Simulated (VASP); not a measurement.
Wanted: the native input for a VASP 6.6.1 run.

```
Task                   : single point
Functional             : PBE
Potentials or basis    : VASP PAW PBE potentials, release 64 (In_d)
Cutoff                 : 400 eV
k mesh                 : 10 × 10 × 1
Occupations            : gaussian, width 0.1 eV
Spin                   : no spin polarisation
Dipole correction      : yes
Further INCAR settings : ALGO = Normal; EDIFF = 1e-06; NBANDS = 26; NELMDL = -8
```

The structure of In lies in POSCAR:

```
In
1.0
    3.3866755410      0.0000000000      0.0000000000
   -0.0070414785      3.3866682208      0.0000000000
    0.0000000000      0.0000000000     19.7944589732
In
3
Direct
    0.5000000000      0.5000000000      0.3788939122
    0.0000000000      0.0000000000      0.5000000000
    0.5000000000      0.5000000000      0.6211060878
```

These files were run (other wordings do the same):

INCAR

```
SYSTEM = In
PREC = Accurate
ENCUT = 400
EDIFF = 1E-6
ISMEAR = 0
SIGMA = 0.1
LREAL = .False.
LASPH = .True.
NELM = 120
ALGO = Normal
ISIF = 2
LWAVE = .False.
LCHARG = .False.
LDIPOL = .True.
IDIPOL = 3
DIPOL = 0.5 0.5 0.500
GGA = PE
NBANDS = 26
GGA_COMPAT = .False.
NELMDL = -8
```

KPOINTS

```
regular mesh
0
Gamma
  10 10 1
  0 0 0
```

Potentials or basis: VASP PAW PBE potentials, release 64 (In_d).

The run is started by

```bash
$ cat potpaw_PBE.64/In_d/POTCAR > POTCAR
$ mpirun -np 1 vasp_std > vasp.out
```

It gave:

```
Largest force          : 0.121 eV/Å
Band gap on the k mesh : zero (an odd number of electrons rules out a gap without spin polarisation)
```

Caveat: spin-orbit coupling is left out, which moves the levels of the heavy elements.

Run time: 3.3 min on 1 thread of Intel Xeon 8481C, on a shared host, peak memory 0.31 GiB.
